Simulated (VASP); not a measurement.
# PtS2 (P-3m1) in VASP: single point with r2SCAN

Aim: the single point of PtS2 with r2SCAN.

Everything below comes from runs of VASP 6.6.1. Logs are shortened: lines on timing, memory, paths and dates and some standing lists are left out, and cuts for length are marked.

### 1 The cell of the first run

It takes space group P-3m1 (No. 164, trigonal). Conventional cell: a = 3.553 Å, b = 3.553 Å, c = 5.123 Å, α = 90.00°, β = 90.00°, γ = 120.00°. Pt (site symmetry -3m) has 6 S at 2.39 Å within 3.2 Å. Within 3.2 Å of S (site symmetry 3m) lie 3 Pt at 2.39 Å and 3 S at 3.20 Å.

### 2 Single point, r2SCAN

Contents of POSCAR:

```
PtS2
1.0
    3.5526415803      0.0000000000      0.0000000000
   -1.7763207902      3.0766778591      0.0000000000
    0.0000000000      0.0000000000      5.1227110450
Pt S
1 2
Direct
    0.0000000000      0.0000000000      0.0000000000
    0.3333333333      0.6666666667      0.2392599773
    0.6666666667      0.3333333333      0.7607400227
```

Contents of INCAR.step1:

```
ALGO     = Normal         # electronic algorithm
EDIFF    = 1E-5           # SCF threshold, eV
ENCUT    = 550            # plane-wave cutoff, eV
GGA      = PE             # functional
GGA_COMPAT= F            
ISMEAR   = 0              # smearing method
LASPH    = T              # aspherical terms in the spheres
LCHARG   = F              # write CHGCAR
LREAL    = F              # projectors in reciprocal space
LWAVE    = T              # write WAVECAR
NBANDS   = 18             # bands
NELM     = 120            # most SCF steps
PREC     = Accurate       # precision mode
SIGMA    = 0.01           # smearing width, eV
```

Contents of INCAR.step2:

```
ALGO     = Normal         # electronic algorithm
EDIFF    = 1E-6           # SCF threshold, eV
ENCUT    = 550            # plane-wave cutoff, eV
GGA_COMPAT= F            
ISIF     = 2              # what is computed and relaxed
ISMEAR   = 0              # smearing method
ISTART   = 1            
LASPH    = T              # aspherical terms in the spheres
LCHARG   = F              # write CHGCAR
LMIXTAU  = T            
LREAL    = F              # projectors in reciprocal space
LWAVE    = F              # write WAVECAR
METAGGA  = R2SCAN         # meta-GGA
NBANDS   = 18             # bands
NELM     = 120            # most SCF steps
PREC     = Accurate       # precision mode
SIGMA    = 0.01           # smearing width, eV
```

Contents of KPOINTS:

```
k-points
0
Gamma
  6 6 2
```

Potentials or basis: VASP PAW PBE potentials, release 64 (Pt, S).

Run with:

```sh
$ cat potpaw_PBE.64/Pt/POTCAR potpaw_PBE.64/S/POTCAR > POTCAR
$ cp INCAR.step1 INCAR
$ mpirun -np 1 vasp_std > vasp.out
$ cp INCAR.step2 INCAR
$ mpirun -np 1 vasp_std > vasp.out
```

OUTCAR:

```text
EDIFF = 1E-6
   ENCUT = 550
   ISIF = 2
   ISMEAR = 0
   ISTART = 1
   LASPH = T
   LREAL = F
   METAGGA = R2SCAN
   NELM = 120
   PREC = Accurate

 ion  position               nearest neighbor table
   1  0.000  0.000  0.000-   2 2.39   3 2.39   3 2.39   2 2.39   3 2.39   2 2.39
   2  0.333  0.667  0.239-   1 2.39   1 2.39   1 2.39
   3  0.667  0.333  0.761-   1 2.39   1 2.39   1 2.39

  LATTYP: Found a hexagonal cell.
 ALAT       =     3.5526415803
 C/A-ratio  =     1.4419442348

  Lattice vectors:

 A1 = (   3.5526415803,   0.0000000000,   0.0000000000)
 A2 = (  -1.7763207902,   3.0766778591,   0.0000000000)
 A3 = (   0.0000000000,   0.0000000000,   5.1227110450)

Analysis of symmetry for initial positions (statically):
=====================================================================
 Subroutine PRICEL returns:
 Original cell was already a primitive cell.

 Routine SETGRP: Setting up the symmetry group for a
 hexagonal supercell.

 Subroutine GETGRP returns: Found 12 space group operations
 (whereof 12 operations were pure point group operations)
 out of a pool of 24 trial point group operations.

The static configuration has the point symmetry D_3d.

Analysis of symmetry for dynamics (positions and initial velocities):
=====================================================================
 Subroutine PRICEL returns:
 Original cell was already a primitive cell.

 Routine SETGRP: Setting up the symmetry group for a
 hexagonal supercell.

 Subroutine GETGRP returns: Found 12 space group operations
 (whereof 12 operations were pure point group operations)
 out of a pool of 24 trial point group operations.

The dynamic configuration has the point symmetry D_3d.

 Subroutine INISYM returns: Found 12 space group operations
 (whereof 12 operations are pure point group operations),
 and found     1 'primitive' translations

----------------------------------------------------------------------------------------

                                     Primitive cell

  volume of cell :      55.9929

  direct lattice vectors                    reciprocal lattice vectors
     3.552641580  0.000000000  0.000000000     0.281480689  0.162512952  0.000000000
[... 72 lines left out ...]
   LNONCOLLINEAR =      F non collinear calculations
   LSORBIT =      F    spin-orbit coupling
   LASPH  =      T    aspherical Exc in radial PAW
   ENCUT  =  550.0 eV  40.42 Ry    6.36 a.u.   6.79  6.79  9.80*2*pi/ulx,y,z
   NELM   =    120;   NELMIN=  2; NELMDL=  0     # of ELM steps
   EDIFF  = 0.1E-05   stopping-criterion for ELM
   LREAL  =      F    real-space projection
   EDIFFG = 0.1E-04   stopping-criterion for IOM
   NSW    =      0    number of steps for IOM
   IBRION =     -1    ionic relax: 0-MD 1-quasi-New 2-CG
   NFREE  =      0    steps in history (QN), initial steepest desc. (CG)
   ISIF   =      2    stress and relaxation
   ISYM   =      2    0-nonsym 1-usesym 2-fastsym
   POTIM  = 0.5000    time-step for ionic-motion
   TEBEG  =    0.0;   TEEND  =   0.0 temperature during run
   PSTRESS=    0.0 pullay stress
   NELECT =      22.0000    total number of electrons
   NUPDOWN=      -1.0000    fix difference up-down
   EMIN   =  10.00;   EMAX   =-10.00  energy-range for DOS
   EFERMI =   0.00;   METHOD = LEGACY
   ISMEAR =     0;   SIGMA  =   0.01  broadening in eV -4-tet -1-fermi 0-gaus
   EFERMI_NEDOS =   21; number of points for ismear=-14 and -15
   IALGO  =     38    algorithm
   IMIX   =      4    mixing-type and parameters
     AMIX     =   0.40;   BMIX     =  1.00
     AMIX_MAG =   1.60;   BMIX_MAG =  1.00
  volume/ion in A,a.u.               =      18.66       125.95
  Fermi-wavevector in a.u.,A,eV,Ry     =   1.199052  2.265879 19.561441  1.437725
  Thomas-Fermi vector in A             =   2.334925
   LORBIT       =      0    0 simple, 1 ext, 2 COOP (PROOUT), +10 PAW based schemes
   METAGGA = R2SCAN    functional components
   LHFCALC =     F    Hartree Fock is set to
   AEXX    =    0.0000 exact exchange contribution
   IVDW    =     0    specifies the selected vdW correction
   LEPSILON=     F    determine dielectric tensor
   LRPA    =     F    only Hartree local field effects (RPA)
 non-spin polarized calculation
 Gauss-broadening in eV      SIGMA  =   0.01
  energy-cutoff  :      550.00
  volume of cell :       55.99
 maximum number of plane-waves:      1652
 NGX is ok and might be reduce to    28
   NGX = 13   NGY = 13   NGZ = 19

 number of electron      21.9999996 magnetization

 Free energy of the ion-electron system (eV)
  ---------------------------------------------------
  ext. energy  EPLUGINS =         0.00000000
  ---------------------------------------------------
  free energy    TOTEN  =       -68.84789082 eV

  energy without entropy =      -68.84789082  energy(sigma->0) =      -68.84789082

 E-fermi :   6.2864     XC(G=0): -11.2133

 val. band max:        6.2176829118   @ k =   0.0000   0.0000   0.0000
 cond. band min:       7.2046100918   @ k =   0.3333   0.3333   0.0000
 fundamental gap:      0.9869271800
 Fermi energy:         6.2863581609

 k-point     1 :       0.0000    0.0000    0.0000
  band No.  band energies     occupation
      1      -9.5481      2.00000
      2      -6.6366      2.00000
      3      -0.8221      2.00000
      4      -0.4817      2.00000
      5      -0.4817      2.00000
      6       2.3192      2.00000
[... 271 lines left out ...]
      5      -0.0740      2.00000
      6       1.8351      2.00000
[... 10 lines left out ...]
     17      14.7260      0.00000
     18      17.5004      0.00000

------------------------ aborting loop because EDIFF is reached ----------------------------------------

  FORCE on cell =-STRESS in cart. coord.  units (eV):
  Direction    XX          YY          ZZ          XY          YZ          ZX
  --------------------------------------------------------------------------------------
  -------------------------------------------------------------------------------------
  Total        0.4421526      0.4421526      0.5091418     -0.0000000      0.0000000      0.0000000
  in kB       12.6517177     12.6517177     14.5685411     -0.0000000      0.0000000      0.0000000
  external PRESSURE =      13.2906588 kB  Pullay stress =       0.0000000 kB

 VOLUME and BASIS-vectors are now :
 -----------------------------------------------------------------------------
  energy-cutoff  :      550.00
  volume of cell :       55.99
      direct lattice vectors                 reciprocal lattice vectors
     3.552641580  0.000000000  0.000000000     0.281480689  0.162512952  0.000000000
    -1.776320790  3.076677859  0.000000000     0.000000000  0.325025903  0.000000000
     0.000000000  0.000000000  5.122711045     0.000000000  0.000000000  0.195209137

 POSITION                                       TOTAL-FORCE (eV/Angst)
 -----------------------------------------------------------------------------------
      0.00000      0.00000      0.00000        -0.000000      0.000000      0.000000
     -0.00000      2.05112      1.22566         0.000000     -0.000000     -0.037589
      1.77632      1.02556      3.89705         0.000000      0.000000      0.037589
 -----------------------------------------------------------------------------------
    total drift:                                0.000000     -0.000000      0.000000

  FREE ENERGIE OF THE ION-ELECTRON SYSTEM (eV)
  ---------------------------------------------------
  free  energy   TOTEN  =       -68.8478908204 eV

  energy  without entropy=      -68.8478908204  energy(sigma->0) =      -68.84789082
```

OUTCAR.step1:

```text
EDIFF = 1E-5
   ENCUT = 550
   GGA = PE
   ISMEAR = 0
[... 508 lines left out ...]
      0.00000      0.00000      0.00000         0.000000      0.000000      0.000000
     -0.00000      2.05112      1.22566        -0.000000     -0.000000      0.038568
      1.77632      1.02556      3.89705         0.000000      0.000000     -0.038568
 -----------------------------------------------------------------------------------
    total drift:                                0.000000     -0.000000      0.000000

  FREE ENERGIE OF THE ION-ELECTRON SYSTEM (eV)
  ---------------------------------------------------
  free  energy   TOTEN  =       -15.3933404108 eV

  energy  without entropy=      -15.3933404108  energy(sigma->0) =      -15.39334041
```

OSZICAR.step1:

```text
N       E                     dE             d eps       ncg     rms          rms(c)
DAV:   1     0.112430503033E+03    0.11243E+03   -0.10914E+04   512   0.115E+03
DAV:   2    -0.110270541876E+02   -0.12346E+03   -0.11920E+03   620   0.218E+02
DAV:   3    -0.166876901010E+02   -0.56606E+01   -0.56292E+01   642   0.479E+01
DAV:   4    -0.167407440318E+02   -0.53054E-01   -0.53028E-01   644   0.517E+00
DAV:   5    -0.167416517280E+02   -0.90770E-03   -0.90764E-03   634   0.663E-01    0.179E+01
DAV:   6    -0.156598781367E+02    0.10818E+01   -0.61816E+00   524   0.237E+01    0.119E+01
DAV:   7    -0.154112438925E+02    0.24863E+00   -0.12077E+00   522   0.107E+01    0.582E+00
DAV:   8    -0.153964154700E+02    0.14828E-01   -0.62318E-02   560   0.170E+00    0.119E+00
DAV:   9    -0.153930707001E+02    0.33448E-02   -0.92070E-03   574   0.967E-01    0.215E-01
DAV:  10    -0.153932797827E+02   -0.20908E-03   -0.14104E-03   628   0.237E-01    0.926E-02
DAV:  11    -0.153933376494E+02   -0.57867E-04   -0.64880E-05   568   0.645E-02    0.478E-02
DAV:  12    -0.153933404108E+02   -0.27614E-05   -0.11291E-05   500   0.297E-02
   1 F= -.15393340E+02 E0= -.15393340E+02  d E =-.197627E-38
```

It used 71 s of CPU time on 1 thread of Intel Xeon 8481C, on a shared host.

What came out:

```yaml
Free_energy: -68.8479 eV
Pressure: 1.3 GPa
Largest_force: 0.038 eV/Å
Band_gap_on_the_k_mesh: 0.99 eV (least direct gap 1.71 eV)
```

Forces on the atoms (eV/Å):
```
Pt   0.000  0.000  0.000
S    0.000  0.000 -0.038
S    0.000  0.000  0.038
```

Caveat: the k points lie up to 0.61 Å⁻¹ apart; the PAW data sets were made with another functional, which shifts forces and pressure a little; spin-orbit coupling is left out, which moves the levels of the heavy elements. A k mesh can miss the band edges.
